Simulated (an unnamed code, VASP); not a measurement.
**Two plane-wave programs on LaIn2Rh**

```
CELL_PARAMETERS angstrom
4.51295 0.00000 0.00000
2.25647 -5.08028 0.00000
0.00000 0.00000 -8.11358
ATOMIC_POSITIONS crystal
La 0.05955 0.88090 0.75000
La 0.94045 0.11910 0.25000
In 0.34904 0.30192 0.95147
In 0.65096 0.69808 0.45147
In 0.65096 0.69808 0.04853
In 0.34904 0.30192 0.54853
Rh 0.79512 0.40976 0.75000
Rh 0.20488 0.59024 0.25000
```

Alike in both runs: functional r2SCAN; k mesh 5 × 5 × 3; no spin polarisation.

The unnamed code relaxed the structure, and its values are those at the end. VASP's run is a single point on that final structure, the one shown.

|  | VASP | unnamed code |
| --- | --- | --- |
| version | VASP 6.6.1 | unnamed code |
| potentials or method | VASP PAW PBE potentials, release 64 (La, In_d, Rh_pv) | PAW plane waves |
| plane-wave cutoff (eV) | 520 | 500 |
| occupations | fermi-dirac, width 0.1 eV | fermi-dirac |
| valence electrons in the cell | 104 | 108 |

```tsv
	VASP	unnamed code	unnamed code less VASP
gap on the k mesh at the Fermi level (eV)	none	none	-
pressure (GPa)	0.1	0.0	-0.12
rms of the force components (eV/Å)	0.017	0.003	-0.0144
```

VASP's potentials were made for PBE, not for r2SCAN. A gap of «none» marks a metal or a gap that the smearing closes. VASP's potentials hold 104 valence electrons a cell and the unnamed code's 108, so a difference there can come from the potentials and not from the codes.

Spin-orbit coupling is off throughout.

Cost of the runs:

|  | unnamed code | VASP |
| --- | --- | --- |
| wall time | 179 s | not given |
| run on | 1 thread | 1 core |
| processor | Intel Xeon Platinum 8259CL (Skylake/Cascade Lake) | AMD EPYC 9R45 (Zen 5) |
| launch command | `dft run input.yaml --threads 1 --pin off --max-ram 2560MiB --backend cpu --events-out ev --progress --plain --runs-dir out` | `mpirun -np 1 vasp_std > vasp.out` |

Each run was timed once on a shared host, so it is rough. The unnamed code's time covers its whole relaxation, of 6 steps. The unnamed code was a development build. These times show the scale of the cost.
